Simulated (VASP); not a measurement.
# SrAl3 (P1) in VASP: notebook

Runs on SrAl3. Level: PBE. Tasks: single point.

Program: VASP 6.6.1. These are calculated values, not measurements. Logs are shortened: lines on timing, memory, paths and dates and some standing lists are left out, and cuts for length are marked.

## (1) The cell of the first run

The typed cell holds 4 atoms: a = 4.546 Å, b = 4.477 Å, c = 4.376 Å, α = 89.15°, β = 91.12°, γ = 90.33°.

## (2) Single point, PBE (atoms moved at random and the cell strained at random)

INCAR reads:

```
SYSTEM = SrAl3
  PREC = Accurate
  ENCUT = 520
  EDIFF = 1E-6
  ISMEAR = 0
  SIGMA = 0.05
  LREAL = .False.
  LASPH = .True.
  NELM = 80
  ALGO = Fast
  ISIF = 2
  LWAVE = .False.
  LCHARG = .True.
  GGA = PE
  LELF = .True.
  LVHAR = .True.
  NBANDS = 18
```

KPOINTS reads:

```
regular mesh
0
Gamma
  8 8 8
  0 0 0
```

POSCAR reads:

```
SrAl3
1.0
    4.5458869325     -0.0127744180     -0.0433924616
   -0.0127744180      4.4767134532      0.0329307598
   -0.0433924616      0.0329307598      4.3758483234
Sr Al
1 3
Direct
    0.0208410400     -0.0052455422      0.0423704181
   -0.0038732639      0.4591001828      0.4253762351
    0.4999806325      0.4990161139      0.0396251742
    0.4830515913      0.0471292454      0.4926281727
```

Potentials or basis: VASP PAW PBE potentials, release 64 (Sr_sv, Al).

On the command line:

```bash
$ cat potpaw_PBE.64/Sr_sv/POTCAR potpaw_PBE.64/Al/POTCAR > POTCAR
$ mpirun -np 1 vasp_std > vasp.out
```

OUTCAR:

```text
SYSTEM = SrAl3
   PREC = Accurate
   ENCUT = 520
   EDIFF = 1E-6
   ISMEAR = 0
   LREAL = .False.
   LASPH = .True.
   NELM = 80
   ISIF = 2
   GGA = PE

 ion  position               nearest neighbor table
   1  0.021  0.995  0.042-   2 2.69   4 2.86   2 2.91   3 3.12   3 3.13   4 3.18   4 3.23   3 3.24
                             3 3.28   2 3.38   4 3.40   2 3.64
   2  0.996  0.459  0.425-   1 2.69   3 2.80   3 2.87   4 2.90   1 2.91   4 2.98   1 3.38   1 3.64

   3  0.500  0.499  0.040-   2 2.80   4 2.81   2 2.87   1 3.12   1 3.13   4 3.16   4 3.18   1 3.24
                             1 3.28
   4  0.483  0.047  0.493-   3 2.81   1 2.86   2 2.90   2 2.98   3 3.16   3 3.18   1 3.18   1 3.23
                             1 3.40

  LATTYP: Found a triclinic cell.
 ALAT       =     4.4768527966
 B/A-ratio  =     1.4292741217
 C/A-ratio  =     1.7220749993
 COS(alpha) =     0.0011090458
 COS(beta)  =     0.5857764355
 COS(gamma) =     0.7037293041

  Lattice vectors:

 A1 = (  -0.0127744180,   4.4767134532,   0.0329307598)
 A2 = (  -4.5586613505,   4.4894878712,   0.0763232214)
 A3 = (   4.4897200529,   4.4968697950,   4.3653866216)

Analysis of symmetry for initial positions (statically):
=====================================================================
 Subroutine PRICEL returns:
 Original cell was already a primitive cell.

 Routine SETGRP: Setting up the symmetry group for a
 triclinic supercell.

 Subroutine GETGRP returns: Found  1 space group operations
 (whereof  1 operations were pure point group operations)
 out of a pool of  2 trial point group operations.

The static configuration has the point symmetry C_1 .

Analysis of symmetry for dynamics (positions and initial velocities):
=====================================================================
 Subroutine PRICEL returns:
 Original cell was already a primitive cell.

 Routine SETGRP: Setting up the symmetry group for a
 triclinic supercell.

 Subroutine GETGRP returns: Found  1 space group operations
 (whereof  1 operations were pure point group operations)
 out of a pool of  2 trial point group operations.

The dynamic configuration has the point symmetry C_1 .

 Subroutine INISYM returns: Found  1 space group operations
 (whereof  1 operations are pure point group operations),
 and found     1 'primitive' translations

----------------------------------------------------------------------------------------

                                     Primitive cell

  volume of cell :      89.0372

  direct lattice vectors                    reciprocal lattice vectors
     4.545886933 -0.012774418 -0.043392462     0.220001574  0.000611766  0.002177010
    -0.012774418  4.476713453  0.032930760     0.000611766  0.223392225 -0.001675088
    -0.043392462  0.032930760  4.375848323     0.002177010 -0.001675088  0.228561311

  length of vectors
     4.546111976  4.476852797  4.376187369     0.220013196  0.223399342  0.228577816

  position of ions in fractional coordinates (direct lattice)
     0.020841040  0.994754458  0.042370418
     0.996126736  0.459100183  0.425376235
     0.499980632  0.499016114  0.039625174
     0.483051591  0.047129245  0.492628173

  ion indices of the primitive-cell ions
   primitive index   ion index
                 1           1
                 2           2
                 3           3
                 4           4

----------------------------------------------------------------------------------------

 KPOINTS: regular mesh

Automatic generation of k-mesh.
 Grid dimensions read from file:
 generate k-points for:    8    8    8

 Generating k-lattice:

  Cartesian coordinates                     Fractional coordinates (reciprocal lattice)
     0.027500197  0.000076471  0.000272126     0.125000000  0.000000000  0.000000000
     0.000076471  0.027924028 -0.000209386     0.000000000  0.125000000  0.000000000
     0.000272126 -0.000209386  0.028570164    -0.000000000  0.000000000  0.125000000

  Length of vectors
     0.027501649  0.027924918  0.028572227

  Shift w.r.t. Gamma in fractional coordinates (k-lattice)
     0.000000000  0.000000000  0.000000000

 Subroutine IBZKPT returns following result:
 ===========================================

 Found    260 irreducible k-points:

 Following reciprocal coordinates:
            Coordinates               Weight
  0.000000  0.000000  0.000000      1.000000
  0.125000  0.000000  0.000000      2.000000
  0.250000  0.000000  0.000000      2.000000
  0.375000 -0.000000  0.000000      2.000000
  0.500000  0.000000  0.000000      1.000000
 -0.000000  0.125000  0.000000      2.000000
[... 16 lines left out ...]
  0.125000  0.375000  0.000000      2.000000
  0.250000  0.375000  0.000000      2.000000
 [... further k-points ...]
   k-points           NKPTS =    260   k-points in BZ     NKDIM =    260   number of bands    NBANDS=     18
   number of dos      NEDOS =    301   number of ions     NIONS =      4
   total plane-waves  NPLWV =  46656
   dimension x,y,z NGX =    36 NGY =   36 NGZ =   36
   dimension x,y,z NGXF=    72 NGYF=   72 NGZF=   72
   ions per type =               1   3
   NGX,Y,Z   is equivalent  to a cutoff of  13.16, 13.37, 13.68 a.u.
   NGXF,Y,Z  is equivalent  to a cutoff of  26.33, 26.74, 27.35 a.u.
 SYSTEM =  SrAl3
   PREC   = accura    normal or accurate (medium, high low for compatibility)
   ISTART =      0    job   : 0-new  1-cont  2-samecut
   ICHARG =      2    charge: 1-file 2-atom 10-const
   ISPIN  =      1    spin polarized calculation?
   LNONCOLLINEAR =      F non collinear calculations
   LSORBIT =      F    spin-orbit coupling
   LASPH  =      T    aspherical Exc in radial PAW
   ENCUT  =  520.0 eV  38.22 Ry    6.18 a.u.   8.45  8.32  8.14*2*pi/ulx,y,z
   NELM   =     80;   NELMIN=  2; NELMDL= -5     # of ELM steps
   EDIFF  = 0.1E-05   stopping-criterion for ELM
   LREAL  =      F    real-space projection
   EDIFFG = 0.1E-04   stopping-criterion for IOM
   NSW    =      0    number of steps for IOM
   IBRION =     -1    ionic relax: 0-MD 1-quasi-New 2-CG
   NFREE  =      0    steps in history (QN), initial steepest desc. (CG)
   ISIF   =      2    stress and relaxation
   ISYM   =      2    0-nonsym 1-usesym 2-fastsym
   POTIM  = 0.5000    time-step for ionic-motion
   TEBEG  =    0.0;   TEEND  =   0.0 temperature during run
   PSTRESS=    0.0 pullay stress
   NELECT =      19.0000    total number of electrons
   NUPDOWN=      -1.0000    fix difference up-down
   EMIN   =  10.00;   EMAX   =-10.00  energy-range for DOS
   EFERMI =   0.00;   METHOD = LEGACY
   ISMEAR =     0;   SIGMA  =   0.05  broadening in eV -4-tet -1-fermi 0-gaus
   EFERMI_NEDOS =   21; number of points for ismear=-14 and -15
   IALGO  =     68    algorithm
   IMIX   =      4    mixing-type and parameters
     AMIX     =   0.40;   BMIX     =  1.00
     AMIX_MAG =   1.60;   BMIX_MAG =  1.00
  volume/ion in A,a.u.               =      22.26       150.21
  Fermi-wavevector in a.u.,A,eV,Ry     =   0.978293  1.848705 13.021544  0.957057
  Thomas-Fermi vector in A             =   2.109057
   LORBIT       =      0    0 simple, 1 ext, 2 COOP (PROOUT), +10 PAW based schemes
   GGA     = PE    functional components
   LHFCALC =     F    Hartree Fock is set to
   AEXX    =    0.0000 exact exchange contribution
   IVDW    =     0    specifies the selected vdW correction
   LEPSILON=     F    determine dielectric tensor
   LRPA    =     F    only Hartree local field effects (RPA)
 non-spin polarized calculation
 RMM-DIIS sequential band-by-band and
 Gauss-broadening in eV      SIGMA  =   0.05
  energy-cutoff  :      520.00
  volume of cell :       89.04
 maximum number of plane-waves:      2422
 NGX is ok and might be reduce to    36
   NGX = 17   NGY = 17   NGZ = 17

 number of electron      19.0000000 magnetization

 Free energy of the ion-electron system (eV)
  ---------------------------------------------------
  ext. energy  EPLUGINS =         0.00000000
  ---------------------------------------------------
  free energy    TOTEN  =       -12.03588507 eV

  energy without entropy =      -12.03408015  energy(sigma->0) =      -12.03498261

 E-fermi :   5.0244     XC(G=0):  -9.4996

 val. band max:        5.0183009578   @ k =   0.3750   0.2500   0.3750
 cond. band min:       5.0374105610   @ k =   0.1250   0.2500   0.3750
 fundamental gap:      0.0191096031
 Fermi energy:         5.0244390267

 k-point     1 :       0.0000    0.0000    0.0000
  band No.  band energies     occupation
      1     -29.4032      2.00000
      2     -11.7160      2.00000
      3     -11.6030      2.00000
      4     -11.5620      2.00000
      5      -3.3483      2.00000
      6       2.3585      2.00000
[... 10 lines left out ...]
     17       9.6189      0.00000
     18      10.2428      0.00000

 k-point     2 :       0.1250    0.0000    0.0000
  band No.  band energies     occupation
      1     -29.4027      2.00000
      2     -11.7145      2.00000
      3     -11.6172      2.00000
      4     -11.5656      2.00000
      5      -3.2170      2.00000
      6       1.8057      2.00000
[... 10 lines left out ...]
     17      10.1210      0.00000
     18      10.9088      0.00000

 k-point     3 :       0.2500    0.0000    0.0000
  band No.  band energies     occupation
      1     -29.4015      2.00000
      2     -11.7112      2.00000
      3     -11.6584      2.00000
      4     -11.5664      2.00000
      5      -2.8368      2.00000
      6       0.7166      2.00000
[... 10 lines left out ...]
     17      11.0863      0.00000
     18      11.3037      0.00000

 k-point     4 :       0.3750   -0.0000    0.0000
  band No.  band energies     occupation
      1     -29.4004      2.00000
      2     -11.7152      2.00000
      3     -11.6945      2.00000
      4     -11.5640      2.00000
      5      -2.2505      2.00000
      6      -0.3388      2.00000
[... 375 lines left out ...]
      4     -11.5568      2.00000
      5      -2.2689      2.00000
      6      -0.0823      2.00000
[... 10 lines left out ...]
     17      10.3002      0.00000
     18      10.8844      0.00000

 k-point    23 :       0.1250    0.3750    0.0000
  band No.  band energies     occupation
      1     -29.3990      2.00000
      2     -11.8327      2.00000
      3     -11.6091      2.00000
      4     -11.5639      2.00000
      5      -2.1651      2.00000
      6       0.0167      2.00000
[... 10 lines left out ...]
     17      10.2643      0.00000
     18      10.6867      0.00000

 k-point    24 :       0.2500    0.3750    0.0000
  band No.  band energies     occupation
      1     -29.3979      2.00000
      2     -11.8244      2.00000
      3     -11.6431      2.00000
      4     -11.5682      2.00000
      5      -1.8800      2.00000
      6       0.3078      2.00000
[... 10 lines left out ...]
     17      10.2913      0.00000
     18      10.8250      0.00000

 [... further k-points ...]

------------------------ aborting loop because EDIFF is reached ----------------------------------------

  FORCE on cell =-STRESS in cart. coord.  units (eV):
  Direction    XX          YY          ZZ          XY          YZ          ZX
  --------------------------------------------------------------------------------------
  -------------------------------------------------------------------------------------
  Total        0.6557055      3.1075225      2.8128422      0.1009678      0.3761986      0.9690566
  in kB       11.7990682     55.9181948     50.6155810      1.8168607      6.7694910     17.4376520
  external PRESSURE =      39.4442813 kB  Pullay stress =       0.0000000 kB

 VOLUME and BASIS-vectors are now :
 -----------------------------------------------------------------------------
  energy-cutoff  :      520.00
  volume of cell :       89.04
      direct lattice vectors                 reciprocal lattice vectors
     4.545886933 -0.012774418 -0.043392462     0.220001574  0.000611766  0.002177010
    -0.012774418  4.476713453  0.032930760     0.000611766  0.223392225 -0.001675088
    -0.043392462  0.032930760  4.375848323     0.002177010 -0.001675088  0.228561311

 POSITION                                       TOTAL-FORCE (eV/Angst)
 -----------------------------------------------------------------------------------
      0.08020      4.45436      0.21726        -1.048251     -0.656947     -2.825076
      4.50396      2.05654      1.83328         0.078965      0.772931      2.136193
      2.26476      2.22887      0.16813         0.227793      0.105818     -0.318347
      2.17392      0.22104      2.13626         0.741492     -0.221802      1.007230
 -----------------------------------------------------------------------------------
    total drift:                                0.001236      0.001143      0.003210

  FREE ENERGIE OF THE ION-ELECTRON SYSTEM (eV)
  ---------------------------------------------------
  free  energy   TOTEN  =       -12.0358850732 eV

  energy  without entropy=      -12.0340801539  energy(sigma->0) =      -12.03498261
```

Run time: 15 min. Hardware: 1 thread of Oxide Virtual Turin-like, shared host; peak memory 0.47 GiB.

Results:

| Item | Value |
| --- | --- |
| Free energy | -12.0359 eV |
| Pressure | 3.9 GPa |
| Largest force | 3.084 eV/Å |

Forces on the atoms (eV/Å):
```
Sr  -1.048 -0.657 -2.825
Al   0.079  0.773  2.136
Al   0.228  0.106 -0.318
Al   0.741 -0.222  1.007
```

Caveat: the cell differs from its parent crystal (atoms moved at random and the cell strained at random); forces of over 1 eV/Å act on the atoms, so gaps and moduli don't describe the material at rest.

## (3) Single point, PBE (atoms moved at random and the cell strained at random)

INCAR reads:

```
ALGO = Fast
EDIFF = 1E-6
ENCUT = 520
GGA = PE
ISIF = 2
ISMEAR = 0
LASPH = True
LCHARG = False
LREAL = False
LWAVE = False
NBANDS = 18
NELM = 60
PREC = Accurate
SIGMA = 0.05
```

KPOINTS reads:

```
k-points
0
Gamma
  8 8 8
```

POSCAR reads:

```
SrAl3
1.0
    4.4735288011     -0.0480463819     -0.0466781255
   -0.0480463819      4.5157229068      0.0200106269
   -0.0466781255      0.0200106269      4.4692769246
Sr Al
1 3
Direct
    0.0544415781      0.0212536445     -0.0156398149
   -0.0464526337      0.5016268771      0.4974762799
    0.4647710167      0.4829061569      0.0289143640
    0.5272400389     -0.0057866784      0.4892491710
```

Potentials or basis: VASP PAW PBE potentials, release 64 (Sr_sv, Al).

On the command line:

```bash
$ cat potpaw_PBE.64/Sr_sv/POTCAR potpaw_PBE.64/Al/POTCAR > POTCAR
$ mpirun -np 1 vasp_std > vasp.out
```

Wall time 12 min (1 thread of Oxide Virtual Turin-like, shared host); peak memory 0.47 GiB.

The run converged. Its results:

* Free energy: -12.3603 eV
* Pressure: 1.6 GPa
* Largest force: 2.418 eV/Å

Forces in eV/Å, atoms in the order of the input:
```
Sr  -2.058 -1.254  0.200
Al   0.188  0.308 -0.147
Al   1.447  0.953 -0.001
Al   0.423 -0.007 -0.052
```

Stress tensor (GPa, compression positive):
```
 2.10  2.67  1.64
 2.67  2.22 -0.31
 1.64 -0.31  0.54
```

Levels at points of the mesh, in eV from the Fermi level:
| k point | band 7 | band 8 | band 9 | band 10 | band 11 | band 12 |
| --- | --- | --- | --- | --- | --- | --- |
| (0.00, 0.00, 0.00) | -2.10 | -1.03 | -0.85 | -0.79 | 2.21 | 2.54 |
| (0.50, 0.00, 0.00) | -1.12 | -0.92 | -0.73 | -0.20 | 1.56 | 1.70 |
| (0.00, 0.50, 0.00) | -1.11 | -0.88 | -0.46 | -0.04 | 1.54 | 1.61 |
| (0.50, 0.50, 0.00) | -4.26 | -2.83 | 0.25 | 0.39 | 1.21 | 1.80 |
| (0.00, 0.00, 0.50) | -1.06 | -0.94 | -0.62 | -0.40 | 1.56 | 1.80 |
| (0.50, 0.00, 0.50) | -4.18 | -2.90 | 0.18 | 0.30 | 1.24 | 1.52 |
| (0.00, 0.50, 0.50) | -4.28 | -2.82 | 0.19 | 0.41 | 1.06 | 1.99 |
| (0.50, 0.50, 0.50) | -4.15 | -3.23 | -1.47 | -1.28 | -1.22 | 2.62 |

Caveat: the cell differs from its parent crystal (atoms moved at random and the cell strained at random); forces of over 1 eV/Å act on the atoms, so gaps and moduli don't describe the material at rest.
